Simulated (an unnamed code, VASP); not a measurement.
# Mg3Sb2: VASP beside the unnamed code

```
Mg Sb
1.0
     4.59387    0.00000    0.00000
    -2.29693    3.97841    0.00000
     0.00000    0.00000    7.27428
Mg Sb
3 2
Direct
  0.33333 0.66667 0.63196
  0.66667 0.33333 0.36804
  0.00000 0.00000 0.00000
  0.33333 0.66667 0.22563
  0.66667 0.33333 0.77437
```

Alike in both runs: functional PBE; k mesh 12 × 12 × 6; occupations gaussian, width 0.01 eV; no spin polarisation.

The unnamed code relaxed the structure, and its values are those at the end. VASP's run is a single point on that final structure, the one shown.

|  | VASP | unnamed code |
| --- | --- | --- |
| version | VASP 6.6.1 | unnamed code |
| potentials or method | VASP PAW PBE potentials, release 64 (Mg, Sb) | scalar-relativistic, plane waves, PAW |
| plane-wave cutoff (eV) | 600 | 420 |
| valence electrons in the cell | 16 | 60 |

|  | VASP | unnamed code | unnamed code less VASP |
| --- | --- | --- | --- |
| gap on the k mesh at the Fermi level (eV) | 0.08 | 0.11 | +0.025 |
| least direct gap on the mesh (eV) | 1.02 | 1.03 | +0.007 |
| pressure (GPa) | 0.1 | 0.0 | -0.04 |
| rms of the force components (eV/Å) | 0.004 | 0.002 | -0.0019 |

With one functional, cell and mesh, what is left measures potentials, basis and numerics. VASP's potentials hold 16 valence electrons a cell and the unnamed code's 60, so a difference there can come from the potentials and not from the codes.

Neither program's run includes spin-orbit coupling.

Time and hardware:

- unnamed code: 20 s of wall time on 2 threads of an AMD EPYC 9B45 (Zen 5), started by `dft run input.yaml --threads 2 --pin off --max-ram 5120MiB --backend cpu --events-out ev --progress --plain --runs-dir out`.

Each run was timed once on a shared host, so it is rough. The unnamed code's time covers its whole relaxation, of 5 steps. The unnamed code was a development build. These times show the scale of the cost.
